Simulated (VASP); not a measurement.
Input of a VASP 6.6.1 run:

The input POSCAR:

```
MgZn5N4
1.0
    6.6520440000      0.0000000000      0.0000000000
    0.0000000000      7.3722380000      0.0000000000
    0.0000000000      0.0000000000      4.9647730000
Mg Zn N
2 10 8
Direct
    0.0000000000      0.5000000000      0.2754260000
    0.5000000000      0.0000000000      0.7245740000
    0.2499200000      0.3168470000      0.7479800000
    0.2499200000      0.6831530000      0.7479800000
    0.7500800000      0.3168470000      0.7479800000
    0.7500800000      0.6831530000      0.7479800000
    0.2500800000      0.1831530000      0.2520200000
    0.2500800000      0.8168470000      0.2520200000
    0.7499200000      0.1831530000      0.2520200000
    0.7499200000      0.8168470000      0.2520200000
    0.5000000000      0.5000000000      0.2634950000
    0.0000000000      0.0000000000      0.7365050000
    0.7511870000      0.5000000000      0.0377000000
    0.2488130000      0.5000000000      0.0377000000
    0.7488130000      0.0000000000      0.9623000000
    0.2511870000      0.0000000000      0.9623000000
    0.5000000000      0.2492900000      0.5013860000
    0.5000000000      0.7507100000      0.5013860000
    0.0000000000      0.2507100000      0.4986140000
    0.0000000000      0.7492900000      0.4986140000
```

Contents of INCAR.step1:

```
ALGO     = Normal         # electronic algorithm
EDIFF    = 1E-4           # SCF threshold, eV
ENCUT    = 520            # plane-wave cutoff, eV
GGA      = PE             # functional
ISMEAR   = -1             # smearing method
LASPH    = True           # aspherical terms in the spheres
LCHARG   = False          # write CHGCAR
LREAL    = Auto         
LUSENCCL = False        
LWAVE    = True           # write WAVECAR
NBANDS   = 98             # bands
NELM     = 100            # most SCF steps
PREC     = Accurate       # precision mode
SIGMA    = 0.05           # smearing width, eV
```

INCAR.step2

```
ALGO     = Normal         # electronic algorithm
EDIFF    = 1E-8           # SCF threshold, eV
ENCUT    = 520            # plane-wave cutoff, eV
ISIF     = 2              # what is computed and relaxed
ISMEAR   = -1             # smearing method
ISTART   = 1            
LASPH    = True           # aspherical terms in the spheres
LCHARG   = False          # write CHGCAR
LEFG     = True         
LMIXTAU  = True         
LREAL    = Auto         
LUSENCCL = False        
LWAVE    = False          # write WAVECAR
METAGGA  = R2SCAN         # meta-GGA
NBANDS   = 98             # bands
NELM     = 100            # most SCF steps
PREC     = Accurate       # precision mode
SIGMA    = 0.05           # smearing width, eV
```

File KPOINTS:

```
k-points
0
Gamma
  5 5 7
```

Potentials or basis: VASP PAW PBE potentials, release 64 (Mg, Zn, N).

Run with:

```sh
$ cat potpaw_PBE.64/Mg/POTCAR potpaw_PBE.64/Zn/POTCAR potpaw_PBE.64/N/POTCAR > POTCAR
$ cp INCAR.step1 INCAR
$ mpirun -np 1 vasp_std > vasp.out
$ cp INCAR.step2 INCAR
$ mpirun -np 1 vasp_std > vasp.out
```

(1) What does it give for the pressure?

(2) What does it give for the band gap on the k mesh?

(3) Estimate the largest force.

Answers

(1) -4.6 GPa.

(2) 0.02 eV (least direct gap 0.17 eV).

(3) 0.090 eV/Å.

Caveat: the cell stands under tension; the smearing spreads over this small gap; semilocal functionals underestimate gaps, and a narrow one can read as zero; without QUAD_EFG the Cq values of the log hold for a quadrupole moment of 1 mb, not for the nuclei; the PAW data sets were made with another functional, which shifts forces and pressure a little.

Cost: the VASP run behind this (20 atoms in its input) took 24 min (wall time) on one NVIDIA H100 GPU, with one MPI rank of AMD EPYC 7R13 (Zen 3). The host and GPU were shared with other jobs, which can slow a run.
